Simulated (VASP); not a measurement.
Here is a VASP 6.6.1 calculation.

INCAR

```
  PREC = Accurate
  ENCUT = 600
  EDIFF = 1E-8
  ISMEAR = -1
  SIGMA = 0.15
  LREAL = False
  LASPH = True
  NELM = 120
  ALGO = Normal
  ISIF = 3
  LWAVE = False
  LCHARG = False
  GGA = PS
  IBRION = 6
  NFREE = 2
  POTIM = 0.015
  NSW = 1
  GGA_COMPAT = False
  KPAR = 4
```

File KPOINTS:

```
Automatic mesh
0
Gamma
  12 12 12
```

POSCAR

```
AlCu3
1.0
    3.6324203548      0.0000000000      0.0000000000
    0.0000000000      3.6324203548      0.0000000000
    0.0000000000      0.0000000000      3.6324203548
Al Cu
1 3
Direct
    0.0000000000      0.0000000000      0.0000000000
    0.5000000000      0.5000000000      0.0000000000
    0.5000000000      0.0000000000      0.5000000000
    0.0000000000      0.5000000000      0.5000000000
```

Potentials or basis: VASP PAW PBE potentials, release 64 (Al, Cu).

Launch:

```sh
$ cat potpaw_PBE.64/Al/POTCAR potpaw_PBE.64/Cu/POTCAR > POTCAR
$ mpirun -np 4 vasp_std > vasp.out
```

What does it give for the elastic constants C11, C12, C44?

178, 137, 99 GPa.

Predict the Voigt bulk modulus.

151 GPa.

Estimate the highest phonon frequency at Γ.

304 cm⁻¹.

Clamped-ion elastic tensor (GPa):
```
178 137 137   0   0   0
137 178 137   0   0   0
137 137 178   0   0   0
  0   0   0  99   0   0
  0   0   0   0  99   0
  0   0   0   0   0  99
```

Caveat: the PAW data sets were made with another functional, which shifts forces and pressure a little.

Timing: the PBEsol elastic-constant run behind this (4 atoms in its input) needed 42 min of wall time on 4 MPI ranks of virtual AMD Turin. The host was shared with other jobs, which can slow a run.
